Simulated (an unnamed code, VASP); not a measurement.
CuO: VASP beside the unnamed code

```xyz
4
Lattice="2.3447 -1.7134 0.0000 2.3447 1.7134 0.0000 -0.8606 0.0000 5.0594" Properties=species:S:1:pos:R:3 pbc="T T T"
Cu    1.1723    0.8457    0.0000
Cu    0.7421   -0.8457    2.5297
O     2.0724   -0.2841    1.2836
O     1.6421    0.2841    3.8133
```

Alike in both runs: task single point; functional PBE; k mesh 16 × 16 × 8; occupations fermi-dirac, width 0.05 eV; no spin polarisation.

```csv
,VASP,unnamed code
version,VASP 6.6.1,unnamed code
potentials or method,"VASP PAW PBE potentials, release 64 (Cu, O)","scalar-relativistic, plane waves, PAW"
plane-wave cutoff (eV),520,420
valence electrons in the cell,34,50
```

|  | VASP | unnamed code | unnamed code less VASP |
| --- | --- | --- | --- |
| gap on the k mesh at the Fermi level (eV) | none | none | - |
| pressure (GPa) | 6.4 | 5.7 | -0.74 |
| traceless stress, the component that is largest in VASP (GPa) | -1.78 | -1.69 | +0.087 |
| rms of the force components (eV/Å) | 0.444 | 0.433 | -0.0110 |

Atom by atom the forces differ by 0.024 eV/Å (rms over components). A gap of «none» marks a metal or a gap that the smearing closes. VASP's potentials hold 34 valence electrons a cell and the unnamed code's 50, so a difference there can come from the potentials and not from the codes.

How long it took:

|  | VASP | unnamed code |
| --- | --- | --- |
| wall time | not given | 43 s |
| run on | 1 core | 1 thread |
| processor | AMD EPYC 9R45 (Zen 5) | Arm Neoverse V2 |
| launch command | `mpirun -np 1 vasp_std > vasp.out` | `dft run input.yaml --threads 1 --pin off --max-ram 2560MiB --backend cpu --events-out ev --progress --plain --runs-dir out` |

Each time is that of a single run on a shared host, so it is rough. A run may also have computed things that aren't shown. The unnamed code was a development build. These times show the scale of the cost.
